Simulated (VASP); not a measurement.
# Te2Mo (P6_3/mmc) in VASP: further runs

Te2Mo is run at these levels: PBE; tasks: single point.

Everything below comes from runs of VASP 6.6.1. Logs are shortened: lines on timing, memory, paths and dates and some standing lists are left out, and cuts for length are marked.

### Step 1. The cell of the first run

It takes space group P6_3/mmc (No. 194, hexagonal). Conventional cell: a = 3.486 Å, b = 3.486 Å, c = 15.546 Å, α = 90.00°, β = 90.00°, γ = 120.00°. Within 3.7 Å of Te (site symmetry 3m) lie 3 Mo at 2.72 Å and 7 Te at 3.49 to 3.67 Å. Within 3.6 Å of Mo (site symmetry -6m2) lie 6 Te at 2.72 Å and 6 Mo at 3.49 Å.

### Step 2. Single point, PBE

INCAR reads:

```
PREC = Accurate
ENCUT = 520
EDIFF = 1E-7
ISMEAR = 0
SIGMA = 0.02
LREAL = False
LASPH = True
NELM = 100
ALGO = Normal
ISIF = 2
LWAVE = False
LCHARG = False
GGA = PE
NBANDS = 35
```

KPOINTS reads:

```
Automatic mesh
0
Gamma
  12 12 2
```

POSCAR reads:

```
Te2Mo
1.0
    3.4855300688      0.0000000000      0.0000000000
   -1.7427650344      3.0185575852      0.0000000000
    0.0000000000      0.0000000000     15.5461139033
Te Mo
4 2
Direct
    0.3333333333      0.6666666667      0.6319537881
    0.6666666667      0.3333333333      0.1319537881
    0.6666666667      0.3333333333      0.3680462119
    0.3333333333      0.6666666667      0.8680462119
    0.3333333333      0.6666666667      0.2500000000
    0.6666666667      0.3333333333      0.7500000000
```

Potentials or basis: VASP PAW PBE potentials, release 64 (Te, Mo_sv).

Launch:

```console
> cat potpaw_PBE.64/Te/POTCAR potpaw_PBE.64/Mo_sv/POTCAR > POTCAR
> mpirun -np 1 vasp_std > vasp.out
```

OUTCAR:

```text
PREC = Accurate
   ENCUT = 520
   EDIFF = 1E-7
   ISMEAR = 0
   LREAL = False
   LASPH = True
   NELM = 100
   ISIF = 2
   GGA = PE

 ion  position               nearest neighbor table
   1  0.333  0.667  0.632-   6 2.72   6 2.72   6 2.72   4 3.67
   2  0.667  0.333  0.132-   5 2.72   5 2.72   5 2.72   3 3.67
   3  0.667  0.333  0.368-   5 2.72   5 2.72   5 2.72   2 3.67
   4  0.333  0.667  0.868-   6 2.72   6 2.72   6 2.72   1 3.67
   5  0.333  0.667  0.250-   2 2.72   3 2.72   2 2.72   3 2.72   2 2.72   3 2.72
   6  0.667  0.333  0.750-   1 2.72   4 2.72   1 2.72   4 2.72   1 2.72   4 2.72

  LATTYP: Found a hexagonal cell.
 ALAT       =     3.4855300688
 C/A-ratio  =     4.4601864269

  Lattice vectors:

 A1 = (   3.4855300688,   0.0000000000,   0.0000000000)
 A2 = (  -1.7427650344,   3.0185575852,   0.0000000000)
 A3 = (   0.0000000000,   0.0000000000,  15.5461139033)

Analysis of symmetry for initial positions (statically):
=====================================================================
 Subroutine PRICEL returns:
 Original cell was already a primitive cell.

 Routine SETGRP: Setting up the symmetry group for a
 hexagonal supercell.

 Subroutine GETGRP returns: Found 24 space group operations
 (whereof 12 operations were pure point group operations)
 out of a pool of 24 trial point group operations.

The static configuration has the point symmetry D_3d.
 The point group associated with its full space group is D_6h.

Analysis of symmetry for dynamics (positions and initial velocities):
=====================================================================
 Subroutine PRICEL returns:
 Original cell was already a primitive cell.

 Routine SETGRP: Setting up the symmetry group for a
 hexagonal supercell.

 Subroutine GETGRP returns: Found 24 space group operations
 (whereof 12 operations were pure point group operations)
 out of a pool of 24 trial point group operations.

The dynamic configuration has the point symmetry D_3d.
 The point group associated with its full space group is D_6h.

 Subroutine INISYM returns: Found 24 space group operations
 (whereof 12 operations are pure point group operations),
 and found     1 'primitive' translations

----------------------------------------------------------------------------------------

                                     Primitive cell

  volume of cell :     163.5649

  direct lattice vectors                    reciprocal lattice vectors
     3.485530069  0.000000000  0.000000000     0.286900408  0.165642028  0.000000000
    -1.742765034  3.018557585  0.000000000     0.000000000  0.331284056  0.000000000
     0.000000000  0.000000000 15.546113903     0.000000000  0.000000000  0.064324757

  length of vectors
     3.485530069  3.485530069 15.546113903     0.331284056  0.331284056  0.064324757

  position of ions in fractional coordinates (direct lattice)
     0.333333333  0.666666667  0.631953788
     0.666666667  0.333333333  0.131953788
     0.666666667  0.333333333  0.368046212
     0.333333333  0.666666667  0.868046212
     0.333333333  0.666666667  0.250000000
     0.666666667  0.333333333  0.750000000

  ion indices of the primitive-cell ions
   primitive index   ion index
                 1           1
                 2           2
                 3           3
                 4           4
                 5           5
                 6           6

----------------------------------------------------------------------------------------

 KPOINTS: Automatic mesh

Automatic generation of k-mesh.
 Grid dimensions read from file:
 generate k-points for:   12   12    2

 Generating k-lattice:

  Cartesian coordinates                     Fractional coordinates (reciprocal lattice)
     0.023908367  0.013803502  0.000000000     0.083333333  0.000000000  0.000000000
     0.000000000  0.027607005  0.000000000     0.000000000  0.083333333  0.000000000
     0.000000000  0.000000000  0.032162379     0.000000000  0.000000000  0.500000000

  Length of vectors
     0.027607005  0.027607005  0.032162379

  Shift w.r.t. Gamma in fractional coordinates (k-lattice)
     0.000000000  0.000000000  0.000000000

 Subroutine IBZKPT returns following result:
 ===========================================

 Found     38 irreducible k-points:

 Following reciprocal coordinates:
            Coordinates               Weight
  0.000000  0.000000  0.000000      1.000000
  0.083333 -0.000000  0.000000      6.000000
  0.166667 -0.000000  0.000000      6.000000
  0.250000 -0.000000  0.000000      6.000000
  0.333333 -0.000000  0.000000      6.000000
  0.416667 -0.000000  0.000000      6.000000
[... 16 lines left out ...]
  0.250000 -0.000000  0.500000      6.000000
  0.333333 -0.000000  0.500000      6.000000
 [... further k-points ...]
   k-points           NKPTS =     38   k-points in BZ     NKDIM =     38   number of bands    NBANDS=     35
   number of dos      NEDOS =    301   number of ions     NIONS =      6
   total plane-waves  NPLWV =  94080
   dimension x,y,z NGX =    28 NGY =   28 NGZ =  120
   dimension x,y,z NGXF=    56 NGYF=   56 NGZF=  240
   ions per type =               4   2
   NGX,Y,Z   is equivalent  to a cutoff of  13.35, 13.35, 12.83 a.u.
   NGXF,Y,Z  is equivalent  to a cutoff of  26.71, 26.71, 25.66 a.u.
 SYSTEM =  unknown system
   PREC   = accura    normal or accurate (medium, high low for compatibility)
   ISTART =      0    job   : 0-new  1-cont  2-samecut
   ICHARG =      2    charge: 1-file 2-atom 10-const
   ISPIN  =      1    spin polarized calculation?
   LNONCOLLINEAR =      F non collinear calculations
   LSORBIT =      F    spin-orbit coupling
   LASPH  =      T    aspherical Exc in radial PAW
   ENCUT  =  520.0 eV  38.22 Ry    6.18 a.u.   6.48  6.48 28.91*2*pi/ulx,y,z
   NELM   =    100;   NELMIN=  2; NELMDL= -5     # of ELM steps
   EDIFF  = 0.1E-06   stopping-criterion for ELM
   LREAL  =      F    real-space projection
   EDIFFG = 0.1E-05   stopping-criterion for IOM
   NSW    =      0    number of steps for IOM
   IBRION =     -1    ionic relax: 0-MD 1-quasi-New 2-CG
   NFREE  =      0    steps in history (QN), initial steepest desc. (CG)
   ISIF   =      2    stress and relaxation
   ISYM   =      2    0-nonsym 1-usesym 2-fastsym
   POTIM  = 0.5000    time-step for ionic-motion
   TEBEG  =    0.0;   TEEND  =   0.0 temperature during run
   PSTRESS=    0.0 pullay stress
   NELECT =      52.0000    total number of electrons
   NUPDOWN=      -1.0000    fix difference up-down
   EMIN   =  10.00;   EMAX   =-10.00  energy-range for DOS
   EFERMI =   0.00;   METHOD = LEGACY
   ISMEAR =     0;   SIGMA  =   0.02  broadening in eV -4-tet -1-fermi 0-gaus
   EFERMI_NEDOS =   21; number of points for ismear=-14 and -15
   IALGO  =     38    algorithm
   IMIX   =      4    mixing-type and parameters
     AMIX     =   0.40;   BMIX     =  1.00
     AMIX_MAG =   1.60;   BMIX_MAG =  1.00
  volume/ion in A,a.u.               =      27.26       183.97
  Fermi-wavevector in a.u.,A,eV,Ry     =   1.117324  2.111437 16.985697  1.248414
  Thomas-Fermi vector in A             =   2.253946
   LORBIT       =      0    0 simple, 1 ext, 2 COOP (PROOUT), +10 PAW based schemes
   GGA     = PE    functional components
   LHFCALC =     F    Hartree Fock is set to
   AEXX    =    0.0000 exact exchange contribution
   IVDW    =     0    specifies the selected vdW correction
   LEPSILON=     F    determine dielectric tensor
   LRPA    =     F    only Hartree local field effects (RPA)
 non-spin polarized calculation
 Gauss-broadening in eV      SIGMA  =   0.02
  energy-cutoff  :      520.00
  volume of cell :      163.56
 maximum number of plane-waves:      4461
 NGX is ok and might be reduce to    28

 number of electron      51.9999997 magnetization

 Free energy of the ion-electron system (eV)
  ---------------------------------------------------
  ext. energy  EPLUGINS =         0.00000000
  ---------------------------------------------------
  free energy    TOTEN  =       -36.01918339 eV

  energy without entropy =      -36.01918339  energy(sigma->0) =      -36.01918339

 E-fermi :   7.1514     XC(G=0):  -9.8429

 val. band max:        6.9760525796   @ k =   0.3333   0.3333   0.0000
 cond. band min:       7.9166207516   @ k =   0.2500   0.1667   0.0000
 fundamental gap:      0.9405681720
 Fermi energy:         7.1513887503

 k-point     1 :       0.0000    0.0000    0.0000
  band No.  band energies     occupation
      1     -53.7257      2.00000
      2     -53.7256      2.00000
      3     -27.9109      2.00000
      4     -27.9109      2.00000
      5     -27.7480      2.00000
      6     -27.7480      2.00000
[... 27 lines left out ...]
     34      10.4679      0.00000
     35      12.0581      0.00000

 k-point     2 :       0.0833   -0.0000    0.0000
  band No.  band energies     occupation
      1     -53.7249      2.00000
      2     -53.7249      2.00000
      3     -27.9089      2.00000
      4     -27.9089      2.00000
      5     -27.7576      2.00000
      6     -27.7576      2.00000
[... 27 lines left out ...]
     34      10.2762      0.00000
     35      12.3268      0.00000

 k-point     3 :       0.1667   -0.0000    0.0000
  band No.  band energies     occupation
      1     -53.7229      2.00000
      2     -53.7229      2.00000
      3     -27.9032      2.00000
      4     -27.9032      2.00000
      5     -27.7836      2.00000
      6     -27.7836      2.00000
[... 27 lines left out ...]
     34      10.4478      0.00000
     35      12.5528      0.00000
[... 723 lines left out ...]
 k-point    23 :       0.2500   -0.0000    0.5000
  band No.  band energies     occupation
      1     -53.7202      2.00000
      2     -53.7202      2.00000
      3     -27.8955      2.00000
      4     -27.8955      2.00000
      5     -27.8190      2.00000
      6     -27.8190      2.00000
[... 27 lines left out ...]
     34      10.5301      0.00000
     35      13.1187      0.00000

 k-point    24 :       0.3333   -0.0000    0.5000
  band No.  band energies     occupation
      1     -53.7174      2.00000
      2     -53.7174      2.00000
      3     -27.8878      2.00000
      4     -27.8878      2.00000
      5     -27.8541      2.00000
      6     -27.8541      2.00000
[... 27 lines left out ...]
     34      10.5972      0.00000
     35      12.5190      0.00000

 [... further k-points ...]

------------------------ aborting loop because EDIFF is reached ----------------------------------------

  FORCE on cell =-STRESS in cart. coord.  units (eV):
  Direction    XX          YY          ZZ          XY          YZ          ZX
  --------------------------------------------------------------------------------------
  -------------------------------------------------------------------------------------
  Total        2.8669519      2.8669519      0.0812759      0.0000000     -0.0000000      0.0000000
  in kB       28.0828286     28.0828286      0.7961271      0.0000000     -0.0000000      0.0000000
  external PRESSURE =      18.9872614 kB  Pullay stress =       0.0000000 kB

 VOLUME and BASIS-vectors are now :
 -----------------------------------------------------------------------------
  energy-cutoff  :      520.00
  volume of cell :      163.56
      direct lattice vectors                 reciprocal lattice vectors
     3.485530069  0.000000000  0.000000000     0.286900408  0.165642028  0.000000000
    -1.742765034  3.018557585  0.000000000     0.000000000  0.331284056  0.000000000
     0.000000000  0.000000000 15.546113903     0.000000000  0.000000000  0.064324757

 POSITION                                       TOTAL-FORCE (eV/Angst)
 -----------------------------------------------------------------------------------
     -0.00000      2.01237      9.82443        -0.000000     -0.000000     -0.013258
      1.74277      1.00619      2.05137        -0.000000      0.000000     -0.013258
      1.74277      1.00619      5.72169        -0.000000      0.000000      0.013258
     -0.00000      2.01237     13.49475        -0.000000      0.000000      0.013258
     -0.00000      2.01237      3.88653        -0.000000      0.000000      0.000000
      1.74277      1.00619     11.65959         0.000000     -0.000000      0.000000
 -----------------------------------------------------------------------------------
    total drift:                                0.000000     -0.000000      0.000000

  FREE ENERGIE OF THE ION-ELECTRON SYSTEM (eV)
  ---------------------------------------------------
  free  energy   TOTEN  =       -36.0191833897 eV

  energy  without entropy=      -36.0191833897  energy(sigma->0) =      -36.01918339
```

Wall time 4.1 min (1 thread of Intel Xeon Platinum 8259CL at 2.50GHz (Skylake/Cascade Lake), shared host); peak memory 0.41 GiB.

What came out:

```yaml
Free_energy: -36.0192 eV
Pressure: 1.9 GPa
Largest_force: 0.013 eV/Å
Band_gap_on_the_k_mesh: 0.94 eV (least direct gap 1.20 eV)
```

Forces on the atoms (eV/Å):
```
Te   0.000  0.000 -0.013
Te   0.000  0.000 -0.013
Te   0.000  0.000  0.013
Te   0.000  0.000  0.013
Mo   0.000  0.000  0.000
Mo   0.000  0.000  0.000
```

Stress tensor (GPa, compression positive):
```
2.81 0.00 0.00
0.00 2.81 0.00
0.00 0.00 0.08
```

Levels at points of the mesh, in eV from the valence-band top:
```tsv
k point	band 23	band 24	band 25	band 26	band 27	band 28	band 29	band 30
(0.00, 0.00, 0.00)	-0.82	-0.81	-0.81	-0.36	3.18	3.18	3.22	3.22
(0.50, 0.00, 0.00)	-0.87	-0.85	-0.24	-0.16	1.50	1.51	1.66	1.86
(0.00, 0.00, 0.50)	-0.81	-0.81	-0.52	-0.52	3.20	3.20	3.20	3.20
(0.50, 0.00, 0.50)	-0.85	-0.85	-0.20	-0.20	1.50	1.50	1.76	1.76
```

Caveat: spin-orbit coupling is left out, which moves the levels of the heavy elements; this functional lacks dispersion, which binds layers or chains, so the pressure and a relaxed spacing across them are unreliable. A k mesh can miss the band edges.

### Step 3. Single point, PBE

This run uses another cell than the first one, of 27.99 Å³/atom.

INCAR reads:

```
PREC     = Accurate       # precision mode
ENCUT    = 520            # plane-wave cutoff, eV
EDIFF    = 1E-7           # SCF threshold, eV
ISMEAR   = 0              # smearing method
SIGMA    = 0.02           # smearing width, eV
LREAL    = False          # projectors in reciprocal space
LASPH    = True           # aspherical terms in the spheres
NELM     = 100            # most SCF steps
ALGO     = Normal         # electronic algorithm
ISIF     = 2              # what is computed and relaxed
LWAVE    = False          # write WAVECAR
LCHARG   = True           # write CHGCAR
GGA      = PE             # functional
LELF     = True           # ELF
LVHAR    = True         
NBANDS   = 35             # bands
```

KPOINTS is that of step 2.

POSCAR reads:

```
Te2Mo
1.0
    3.5566633355      0.0000000000      0.0000000000
   -1.7783316678      3.0801608012      0.0000000000
    0.0000000000      0.0000000000     15.3316098646
Te Mo
4 2
Direct
    0.3333333333      0.6666666667      0.6320701658
    0.6666666667      0.3333333333      0.1320701658
    0.6666666667      0.3333333333      0.3679298342
    0.3333333333      0.6666666667      0.8679298342
    0.3333333333      0.6666666667      0.2500000000
    0.6666666667      0.3333333333      0.7500000000
```

Potentials or basis: VASP PAW PBE potentials, release 64 (Te, Mo_sv).

Launch:

```console
> cat potpaw_PBE.64/Te/POTCAR potpaw_PBE.64/Mo_sv/POTCAR > POTCAR
> mpirun -np 1 vasp_std > vasp.out
```

Wall time 4.3 min (1 thread of Intel Xeon Platinum 8259CL at 2.50GHz (Skylake/Cascade Lake), shared host); peak memory 0.42 GiB.

The run converged. Its results:

```
Free energy            : -36.0754 eV
Pressure               : 0.0 GPa
Largest force          : 0.013 eV/Å
Band gap on the k mesh : 1.02 eV (least direct gap 1.03 eV)
```

Forces on the atoms (eV/Å):
```
Te   0.000  0.000 -0.013
Te   0.000  0.000 -0.013
Te   0.000  0.000  0.013
Te   0.000  0.000  0.013
Mo   0.000  0.000  0.000
Mo   0.000  0.000  0.000
```

Stress tensor (GPa, compression positive):
```
-0.01  0.00  0.00
 0.00 -0.01  0.00
 0.00  0.00  0.07
```

Levels at points of the mesh, in eV from the valence-band top:
| k point | band 23 | band 24 | band 25 | band 26 | band 27 | band 28 | band 29 | band 30 |
| --- | --- | --- | --- | --- | --- | --- | --- | --- |
| (0.00, 0.00, 0.00) | -0.91 | -0.91 | -0.76 | -0.13 | 2.98 | 2.98 | 3.02 | 3.02 |
| (0.50, 0.00, 0.00) | -0.78 | -0.78 | -0.40 | -0.32 | 1.34 | 1.36 | 1.60 | 1.76 |
| (0.00, 0.00, 0.50) | -0.92 | -0.92 | -0.28 | -0.28 | 2.99 | 2.99 | 2.99 | 2.99 |
| (0.50, 0.00, 0.50) | -0.78 | -0.78 | -0.36 | -0.36 | 1.35 | 1.35 | 1.68 | 1.68 |

Caveat: spin-orbit coupling is left out, which moves the levels of the heavy elements; this functional lacks dispersion, which binds layers or chains, so the pressure and a relaxed spacing across them are unreliable. A k mesh can miss the band edges.
